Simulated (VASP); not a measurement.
Input of a VASP 6.6.1 run:

Contents of INCAR:

```
PREC = Accurate
ENCUT = 600
EDIFF = 1E-6
ISMEAR = 0
SIGMA = 0.2
LREAL = False
LASPH = True
NELM = 200
ALGO = Normal
ISIF = 2
LWAVE = False
LCHARG = True
GGA = PE
LELF = True
LVHAR = True
NBANDS = 19
GGA_COMPAT = False
LMAXMIX = 6
```

KPOINTS

```
Automatic mesh
0
Gamma
  7 7 7
```

The input POSCAR:

```
Ho2O
1.0
    0.0000000000      2.9852970214      6.2018361468
    1.6776038698      0.0000000000      6.2018361468
    1.6776038698      2.9852970214      0.0000000000
Ho O
2 1
Direct
    0.3682555476      0.3682555476      0.6317444524
    0.6317444524      0.6317444524      0.3682555476
    0.0000000000      0.0000000000      0.0000000000
```

Potentials or basis: VASP PAW PBE potentials, release 64 (Ho_3, O), 4f in core.

Run with:

```sh
$ cat potpaw_PBE.64/Ho_3/POTCAR potpaw_PBE.64/O/POTCAR > POTCAR
$ mpirun -np 1 vasp_std > vasp.out
```

(1) What does it give for the largest force?

(2) Predict the pressure.

(3) Predict the band gap on the k mesh.

## Answers

(1) 0.059 eV/Å.

(2) 1.1 GPa.

(3) zero (bands 12 and 13 overlap by 0.44 eV).

Caveat: spin-orbit coupling is left out, which moves the levels of the heavy elements; the 4f electrons are frozen in the core, so they carry no moment and show no levels; the run has no spin polarisation.

The PBE single point behind this (3 atoms in its input) took 3.1 min on one MPI rank of Intel Xeon 6975P-C (Granite Rapids). The host was shared with other jobs, which can slow a run.
